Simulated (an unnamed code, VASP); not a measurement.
Two plane-wave programs on SrNb

```
CELL_PARAMETERS angstrom
-2.69678 2.69678 3.62949
2.69678 -2.69678 3.62949
2.69678 2.69678 -3.62949
ATOMIC_POSITIONS crystal
Sr 0.25000 0.75000 0.50000
Sr 0.50000 0.50000 0.00000
Nb 0.75000 0.25000 0.50000
Nb 0.00000 0.00000 0.00000
```

Change from the starting cell: species swapped into the LiAg type (I4_1/amd, No. 141).

Alike in both runs: functional PBE; k mesh 5 × 5 × 5; occupations gaussian, width 0.2 eV; no spin polarisation.

The unnamed code relaxed the structure, and its values are those at the end. VASP's run is a single point on that final structure, the one shown.

```csv
,VASP,unnamed code
version,VASP 6.6.1,unnamed code
potentials or method,"VASP PAW PBE potentials, release 64 (Sr_sv, Nb_sv)","scalar-relativistic, plane waves, PAW"
plane-wave cutoff (eV),520,420
valence electrons in the cell,46,46
```

```tsv
	VASP	unnamed code	unnamed code less VASP
gap on the k mesh at the Fermi level (eV)	none	none	-
pressure (GPa)	0.0	-0.2	-0.12
```

A gap of «none» marks a metal or a gap that the smearing closes.

Time and hardware:

- unnamed code: 21 s of wall time on 1 thread of an Arm Neoverse N1, started by `dft run input.yaml --threads 1 --pin off --max-ram 2560MiB --backend cpu --events-out ev --progress --plain --runs-dir out`.

Each run was timed once on a host shared with other jobs, which can slow it. The unnamed code's time covers its whole relaxation, of 4 steps. The unnamed code was a development build.
